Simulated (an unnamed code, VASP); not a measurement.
Two plane-wave programs on MoSeS

Contents of INCAR:

```
PREC     = Accurate       # precision mode
ENCUT    = 400            # plane-wave cutoff, eV
EDIFF    = 1E-6           # SCF threshold, eV
ISMEAR   = 0              # smearing method
SIGMA    = 0.04           # smearing width, eV
LREAL    = F              # projectors in reciprocal space
LASPH    = T              # aspherical terms in the spheres
NELM     = 120            # most SCF steps
ALGO     = Normal         # electronic algorithm
ISIF     = 2              # what is computed and relaxed
LWAVE    = F              # write WAVECAR
LCHARG   = T              # write CHGCAR
LDIPOL   = T            
IDIPOL   = 3            
DIPOL    = 0.5 0.5 0.632
GGA      = PS             # functional
IVDW     = 12             # dispersion correction
LELF     = T              # ELF
LVHAR    = T            
LVACPOTAV= T            
NBANDS   = 20             # bands
GGA_COMPAT= F            
NELMDL   = -8
```

Contents of KPOINTS:

```
Automatic mesh
0
Gamma
  12 12 1
```

Contents of POSCAR:

```
MoSeS
1.0
    3.1462484848      0.0000000000      0.0000000000
   -1.5731242424      2.7247311145      0.0000000000
    0.0000000000      0.0000000000     24.5200000000
S Mo Se
1 1 1
Direct
    0.6666666667      0.3333333333      0.5664816998
    0.3333333333      0.6666666667      0.6292122464
    0.6666666667      0.3333333333      0.6991590460
```

Input for the unnamed code:

```yaml
crystal:
  lattice:
    - [3.1462484848, 0.0, 0.0]
    - [-1.5731242424, 2.7247311145, 0.0]
    - [0.0, 0.0, 24.52]
  atoms:
    - { symbol: S, position: [0.6666666667, 0.3333333333, 0.5664816998] }
    - { symbol: Mo, position: [0.3333333333, 0.6666666667, 0.6292122464] }
    - { symbol: Se, position: [0.6666666667, 0.3333333333, 0.699159046] }
basis:
  ecutwfc: 420
kpoints:
  mp_grid: { grid: [12, 12, 1] }
hamiltonian:
  xc: pbesol
  dispersion: d3bj
  pseudopotentials: { kind: paw, paw: { folder: soft_1 } }
scf:
  occupations: { method: gaussian, width: 0.04 }
  n_extra_bands: 7
  max_iter: 160
output:
  forces: true
  eigenvalues: true
efield:
  axis: 3
  dipole_correction: true
```

Alike in both runs: task single point; functional PBEsol; dispersion D3(BJ); k mesh 12 × 12 × 1; occupations gaussian, width 0.04 eV; no spin polarisation.

|  | VASP | unnamed code |
| --- | --- | --- |
| version | VASP 6.6.1 | unnamed code |
| potentials or method | VASP PAW PBE potentials, release 64 (S, Mo_sv, Se), cutoff 400 eV | scalar-relativistic, plane waves, PAW |
| valence electrons in the cell | 26 | 36 |

```csv
,VASP,unnamed code,unnamed code less VASP
gap on the k mesh at the Fermi level (eV),1.68,1.67,-0.003
least direct gap on the mesh (eV),1.91,1.91,-0.003
rms of the force components (eV/Å),0.031,0.027,-0.0045
```

VASP's potentials were made for PBE, not for PBEsol, and the unnamed code warns of the same on its side. Atom by atom the forces differ by 0.024 eV/Å (rms over components). VASP's potentials hold 26 valence electrons a cell and the unnamed code's 36, so a difference there can come from the potentials and not from the codes.

Cost of the runs:

|  | unnamed code | VASP |
| --- | --- | --- |
| wall time | 4.1 s | not given |
| run on | 2 threads | 1 core |
| processor | Intel Xeon 6975P-C (Granite Rapids) | Intel Xeon 6975P-C (Granite Rapids) |
| launch command | `dft run input.yaml --threads 2 --pin off --max-ram 5120MiB --backend cpu --events-out ev --progress --plain --runs-dir out` | `mpirun -np 1 vasp_std > vasp.out` |

Each run was timed once on a shared host, so it is rough. A time includes anything else that the run computed. The unnamed code was a development build. These times show the scale of the cost.
